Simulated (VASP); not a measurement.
# MnS (P6_3mc) in VASP: single point with PBEsol+D3(BJ)

Aim: the single point of MnS with PBEsol+D3(BJ).

Everything below comes from runs of VASP 6.6.1. Logs are shortened: lines on timing, memory, paths and dates and some standing lists are left out, and cuts for length are marked.

**1. The cell of the first run**

The structure is hexagonal, space group P6_3mc (No. 186). Conventional cell: a = 3.976 Å, b = 3.976 Å, c = 6.432 Å, α = 90.00°, β = 90.00°, γ = 120.00°. Mn (site symmetry 3m) has 4 S at 2.41 to 2.48 Å within 3.2 Å. Within 3.2 Å of S (site symmetry 3m) lie 4 Mn at 2.41 to 2.48 Å.

**2. Single point, PBEsol+D3(BJ), collinear spin, antiferromagnetic start**

Contents of INCAR:

```
PREC = Accurate
ENCUT = 500
EDIFF = 1E-6
ISMEAR = 0
SIGMA = 0.1
LREAL = F
LASPH = T
NELM = 200
ALGO = Normal
ISIF = 2
LWAVE = F
LCHARG = F
ISPIN = 2
MAGMOM = 5 -5 0 0
LORBIT = 11
LMAXMIX = 4
GGA = PS
IVDW = 12
NBANDS = 31
GGA_COMPAT = F
```

Contents of KPOINTS:

```
regular mesh
0
Gamma
  6 6 4
```

Contents of POSCAR:

```
MnS
1.0
    3.9760000000      0.0000000000      0.0000000000
   -1.9880000000      3.4433170050      0.0000000000
    0.0000000000      0.0000000000      6.4320000000
Mn S
2 2
Direct
    0.3333333330      0.6666666670      0.0000000000
    0.6666666670      0.3333333330      0.5000000000
    0.3333333330      0.6666666670      0.3850000000
    0.6666666670      0.3333333330      0.8850000000
```

Potentials or basis: VASP PAW PBE potentials, release 64 (Mn_pv, S).

Launch:

```
cat potpaw_PBE.64/Mn_pv/POTCAR potpaw_PBE.64/S/POTCAR > POTCAR
mpirun -np 1 vasp_std > vasp.out
```

OUTCAR:

```text
PREC = Accurate
   ENCUT = 500
   EDIFF = 1E-6
   ISMEAR = 0
   LREAL = F
   LASPH = T
   NELM = 200
   ISIF = 2
   ISPIN = 2
   LORBIT = 11
   GGA = PS
   IVDW = 12
 IVDW          = 12

 ion  position               nearest neighbor table
   1  0.333  0.667  0.000-   4 2.41   4 2.41   4 2.41   3 2.48
   2  0.667  0.333  0.500-   3 2.41   3 2.41   3 2.41   4 2.48
   3  0.333  0.667  0.385-   2 2.41   2 2.41   2 2.41   1 2.48
   4  0.667  0.333  0.885-   1 2.41   1 2.41   1 2.41   2 2.48

  LATTYP: Found a hexagonal cell.
 ALAT       =     3.9760000000
 C/A-ratio  =     1.6177062374

  Lattice vectors:

 A1 = (   3.9760000000,   0.0000000000,   0.0000000000)
 A2 = (  -1.9880000000,   3.4433170050,   0.0000000000)
 A3 = (   0.0000000000,   0.0000000000,   6.4320000000)

Analysis of symmetry for initial positions (statically):
=====================================================================
 Subroutine PRICEL returns:
 Original cell was already a primitive cell.

 Routine SETGRP: Setting up the symmetry group for a
 hexagonal supercell.

 Subroutine GETGRP returns: Found 12 space group operations
 (whereof  6 operations were pure point group operations)
 out of a pool of 24 trial point group operations.

The static configuration has the point symmetry C_3v.
 The point group associated with its full space group is C_6v.

Analysis of symmetry for dynamics (positions and initial velocities):
=====================================================================
 Subroutine PRICEL returns:
 Original cell was already a primitive cell.

 Routine SETGRP: Setting up the symmetry group for a
 hexagonal supercell.

 Subroutine GETGRP returns: Found 12 space group operations
 (whereof  6 operations were pure point group operations)
 out of a pool of 24 trial point group operations.

The dynamic configuration has the point symmetry C_3v.
 The point group associated with its full space group is C_6v.

Analysis of structural, dynamic, and magnetic symmetry:
=====================================================================
 Subroutine PRICEL returns:
 Original cell was already a primitive cell.

 Routine SETGRP: Setting up the symmetry group for a
 hexagonal supercell.

 Subroutine GETGRP returns: Found 12 space group operations
 (whereof  6 operations were pure point group operations)
 out of a pool of 24 trial point group operations.

The overall configuration has the point symmetry C_3v.
 The point group associated with its full space group is C_6v.

 Subroutine INISYM returns: Found 12 space group operations
 (whereof  6 operations are pure point group operations),
 and found     1 'primitive' translations

----------------------------------------------------------------------------------------

                                     Primitive cell

  volume of cell :      88.0581

  direct lattice vectors                    reciprocal lattice vectors
     3.976000000  0.000000000  0.000000000     0.251509054  0.145208820  0.000000000
    -1.988000000  3.443317005  0.000000000     0.000000000  0.290417640  0.000000000
     0.000000000  0.000000000  6.432000000     0.000000000  0.000000000  0.155472637

  length of vectors
     3.976000000  3.976000000  6.432000000     0.290417640  0.290417640  0.155472637

  position of ions in fractional coordinates (direct lattice)
     0.333333333  0.666666667  0.000000000
     0.666666667  0.333333333  0.500000000
     0.333333333  0.666666667  0.385000000
     0.666666667  0.333333333  0.885000000

  ion indices of the primitive-cell ions
   primitive index   ion index
                 1           1
                 2           2
                 3           3
                 4           4

----------------------------------------------------------------------------------------

 KPOINTS: regular mesh

Automatic generation of k-mesh.
 Grid dimensions read from file:
 generate k-points for:    6    6    4

 Generating k-lattice:

  Cartesian coordinates                     Fractional coordinates (reciprocal lattice)
     0.041918176  0.024201470  0.000000000     0.166666667  0.000000000  0.000000000
     0.000000000  0.048402940  0.000000000     0.000000000  0.166666667  0.000000000
     0.000000000  0.000000000  0.038868159     0.000000000  0.000000000  0.250000000

  Length of vectors
     0.048402940  0.048402940  0.038868159

  Shift w.r.t. Gamma in fractional coordinates (k-lattice)
     0.000000000  0.000000000  0.000000000

 Subroutine IBZKPT returns following result:
 ===========================================

 Found     21 irreducible k-points:

 Following reciprocal coordinates:
            Coordinates               Weight
  0.000000  0.000000  0.000000      1.000000
  0.166667 -0.000000  0.000000      6.000000
  0.333333 -0.000000  0.000000      6.000000
  0.500000 -0.000000  0.000000      3.000000
  0.166667  0.166667  0.000000      6.000000
  0.333333  0.166667  0.000000     12.000000
[... 13 lines left out ...]
  0.333333  0.166667  0.500000     12.000000
  0.333333  0.333333  0.500000      2.000000
   k-points           NKPTS =     21   k-points in BZ     NKDIM =     21   number of bands    NBANDS=     31
   number of dos      NEDOS =    301   number of ions     NIONS =      4
   total plane-waves  NPLWV =  43200
   dimension x,y,z NGX =    30 NGY =   30 NGZ =   48
   dimension x,y,z NGXF=    60 NGYF=   60 NGZF=   96
   ions per type =               2   2
   NGX,Y,Z   is equivalent  to a cutoff of  12.54, 12.54, 12.41 a.u.
   NGXF,Y,Z  is equivalent  to a cutoff of  25.09, 25.09, 24.81 a.u.
 SYSTEM =  unknown system
   PREC   = accura    normal or accurate (medium, high low for compatibility)
   ISTART =      0    job   : 0-new  1-cont  2-samecut
   ICHARG =      2    charge: 1-file 2-atom 10-const
   ISPIN  =      2    spin polarized calculation?
   LNONCOLLINEAR =      F non collinear calculations
   LSORBIT =      F    spin-orbit coupling
   LASPH  =      T    aspherical Exc in radial PAW
   ENCUT  =  500.0 eV  36.75 Ry    6.06 a.u.   7.25  7.25 11.73*2*pi/ulx,y,z
   NELM   =    200;   NELMIN=  2; NELMDL= -5     # of ELM steps
   EDIFF  = 0.1E-05   stopping-criterion for ELM
   LREAL  =      F    real-space projection
   EDIFFG = 0.1E-04   stopping-criterion for IOM
   NSW    =      0    number of steps for IOM
   IBRION =     -1    ionic relax: 0-MD 1-quasi-New 2-CG
   NFREE  =      0    steps in history (QN), initial steepest desc. (CG)
   ISIF   =      2    stress and relaxation
   ISYM   =      2    0-nonsym 1-usesym 2-fastsym
   POTIM  = 0.5000    time-step for ionic-motion
   TEBEG  =    0.0;   TEEND  =   0.0 temperature during run
   PSTRESS=    0.0 pullay stress
   NELECT =      38.0000    total number of electrons
   NUPDOWN=      -1.0000    fix difference up-down
   EMIN   =  10.00;   EMAX   =-10.00  energy-range for DOS
   EFERMI =   0.00;   METHOD = LEGACY
   ISMEAR =     0;   SIGMA  =   0.10  broadening in eV -4-tet -1-fermi 0-gaus
   EFERMI_NEDOS =   21; number of points for ismear=-14 and -15
   IALGO  =     38    algorithm
   IMIX   =      4    mixing-type and parameters
     AMIX     =   0.40;   BMIX     =  1.00
     AMIX_MAG =   1.60;   BMIX_MAG =  1.00
  volume/ion in A,a.u.               =      22.01       148.56
  Fermi-wavevector in a.u.,A,eV,Ry     =   1.237123  2.337824 20.823355  1.530473
  Thomas-Fermi vector in A             =   2.371703
   LORBIT       =     11    0 simple, 1 ext, 2 COOP (PROOUT), +10 PAW based schemes
   GGA     = PS    functional components
   LHFCALC =     F    Hartree Fock is set to
   AEXX    =    0.0000 exact exchange contribution
   IVDW    =    12    specifies the selected vdW correction
   LEPSILON=     F    determine dielectric tensor
   LRPA    =     F    only Hartree local field effects (RPA)
 spin polarized calculation
 Gauss-broadening in eV      SIGMA  =   0.10
  energy-cutoff  :      500.00
  volume of cell :       88.06
 maximum number of plane-waves:      2273
 NGX is ok and might be reduce to    30

 number of electron      37.9999996 magnetization       0.0000000

 number of electron      37.9999996 magnetization      -0.0000000

 Free energy of the ion-electron system (eV)
  ---------------------------------------------------
  ext. energy  EPLUGINS =         0.00000000
  ---------------------------------------------------
  free energy    TOTEN  =       -29.87038540 eV

  energy without entropy =      -29.87038475  energy(sigma->0) =      -29.87038507

 E-fermi :   4.3316     XC(G=0):  -9.4991

 val. band max:        4.0328059680   @ k =   0.0000   0.0000   0.0000
 cond. band min:       4.6193498781   @ k =   0.3333   0.3333   0.5000
 fundamental gap:      0.5865439101
 Fermi energy:         4.3315576939

 spin component 1

 k-point     1 :       0.0000    0.0000    0.0000
  band No.  band energies     occupation
      1     -46.1109      1.00000
      2     -46.1109      1.00000
      3     -46.0846      1.00000
      4     -41.6883      1.00000
      5     -41.6815      1.00000
      6     -41.6815      1.00000
[... 703 lines left out ...]
     30      11.6851      0.00000
     31      12.9623      0.00000
 Fermi energy:         4.3315576939

 spin component 2

 k-point     1 :       0.0000    0.0000    0.0000
  band No.  band energies     occupation
      1     -46.1109      1.00000
      2     -46.1109      1.00000
      3     -46.0846      1.00000
      4     -41.6883      1.00000
      5     -41.6815      1.00000
      6     -41.6815      1.00000
[... 703 lines left out ...]
     30      11.6851      0.00000
     31      12.9623      0.00000

------------------------ aborting loop because EDIFF is reached ----------------------------------------

 Edisp (eV)   -1.14408

 E8    (eV) :    -0.7280

  FORCE on cell =-STRESS in cart. coord.  units (eV):
  Direction    XX          YY          ZZ          XY          YZ          ZX
  --------------------------------------------------------------------------------------
  -------------------------------------------------------------------------------------
  Total      -2.60590    -2.60590    -5.31268     0.00000     0.00000     0.00000
  in kB     -47.41323   -47.41323   -96.66176     0.00000     0.00000     0.00000
  external pressure =      -63.83 kB  Pullay stress =        0.00 kB

 VOLUME and BASIS-vectors are now :
 -----------------------------------------------------------------------------
  energy-cutoff  :      500.00
  volume of cell :       88.06
      direct lattice vectors                 reciprocal lattice vectors
     3.976000000  0.000000000  0.000000000     0.251509054  0.145208820  0.000000000
    -1.988000000  3.443317005  0.000000000     0.000000000  0.290417640  0.000000000
     0.000000000  0.000000000  6.432000000     0.000000000  0.000000000  0.155472637

 POSITION                                       TOTAL-FORCE (eV/Angst)
 -----------------------------------------------------------------------------------
     -0.00000      2.29554      0.00000         0.000000     -0.000000      0.529793
      1.98800      1.14777      3.21600         0.000000      0.000000      0.529793
     -0.00000      2.29554      2.47632        -0.000000      0.000000     -0.529793
      1.98800      1.14777      5.69232        -0.000000      0.000000     -0.529793
 -----------------------------------------------------------------------------------
    total drift:                               -0.000002      0.000001      0.000144

  FREE ENERGIE OF THE ION-ELECTRON SYSTEM (eV)
  ---------------------------------------------------
  free  energy   TOTEN  =       -31.0144637495 eV

  energy  without entropy=      -31.0144630902  energy(sigma->0) =      -31.01446342

 total charge

# of ion       s       p       d       tot
------------------------------------------
    1        0.260   6.205   4.926  11.390
    2        0.260   6.205   4.926  11.390
    3        1.308   2.412   0.000   3.720
    4        1.308   2.412   0.000   3.720
--------------------------------------------------
tot          3.136  17.234   9.852  30.222

 magnetization (x)

# of ion       s       p       d       tot
------------------------------------------
    1        0.035   0.050   4.109   4.194
    2       -0.035  -0.050  -4.109  -4.194
    3       -0.004  -0.030   0.000  -0.033
    4        0.004   0.030   0.000   0.033
--------------------------------------------------
tot          0.000   0.000   0.000   0.000
```

Wall time 2.1 min (1 thread of Intel Xeon 8481C, shared host); peak memory 0.28 GiB.

Results:

```
Free energy                                           : -31.0145 eV
Pressure                                              : -6.4 GPa
Largest force                                         : 0.530 eV/Å
Band gap on the k mesh                                : 0.59 eV (least direct gap 1.30 eV)
Net moment                                            : 0.00 μB per cell
Site moments                                          : Mn +4.19, -4.19; S -0.03, +0.03 μB
Valence electrons inside the program's atomic spheres : Mn 11.39; S 3.72
Dispersion energy per atom                            : -0.286 eV
```

Forces on the atoms (eV/Å):
```
Mn   0.000  0.000  0.530
Mn   0.000  0.000  0.530
S    0.000  0.000 -0.530
S    0.000  0.000 -0.530
```

Caveat: the cell stands under tension; the antiferromagnetic order is the one typed at the start, and another may lie lower; the PAW data sets were made with another functional, which shifts forces and pressure a little. A k mesh can miss the band edges.
